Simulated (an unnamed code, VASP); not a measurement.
**One calculation of LaH, two programs**

```
La H
1.0
     0.00000    2.63235    2.63235
     2.63235    0.00000    2.63235
     2.63235    2.63235    0.00000
La H
1 1
Direct
  0.00000 0.00000 0.00000
  0.50000 0.50000 0.50000
```

Alike in both runs: task relaxation of cell and atoms; functional PBE; k mesh 16 × 16 × 16; occupations gaussian, width 0.1 eV; no spin polarisation.

|  | VASP | unnamed code |
| --- | --- | --- |
| version | VASP 6.6.1 | unnamed code |
| potentials or method | VASP PAW PBE potentials, release 64 (La, H) | scalar-relativistic, plane waves, PAW |
| plane-wave cutoff (eV) | 600 | 420 |
| valence electrons in the cell | 12 | 12 |

|  | VASP | unnamed code | unnamed code less VASP |
| --- | --- | --- | --- |
| gap on the k mesh at the Fermi level, each at its own relaxed structure (eV) | none | none | - |
| relaxed volume (Å³/atom) | 18.20 | 18.22 | +0.012 |
| relaxed length of the cell vector where the two differ most in proportion (Å) | 3.720 | 3.721 | +0.0008 |

A gap of «none» marks a metal or a gap that the smearing closes.

Neither program's run includes spin-orbit coupling.

Cost of the runs:

|  | VASP | unnamed code |
| --- | --- | --- |
| wall time | not given | 6.3 s |
| run on | 1 core | 3 threads |
| processor | Intel Xeon 6975P-C (Granite Rapids) | Arm Neoverse V1 |
| launch command | `mpirun -np 1 vasp_std > vasp.out` | `dft run input.yaml --threads 3 --pin off --max-ram 7680MiB --backend cpu --events-out ev --progress --plain --runs-dir out` |

Each run was timed once on a host shared with other jobs, which can slow it. The unnamed code's time covers its whole relaxation, of 4 steps. The unnamed code was a development build. These times show the scale of the cost.
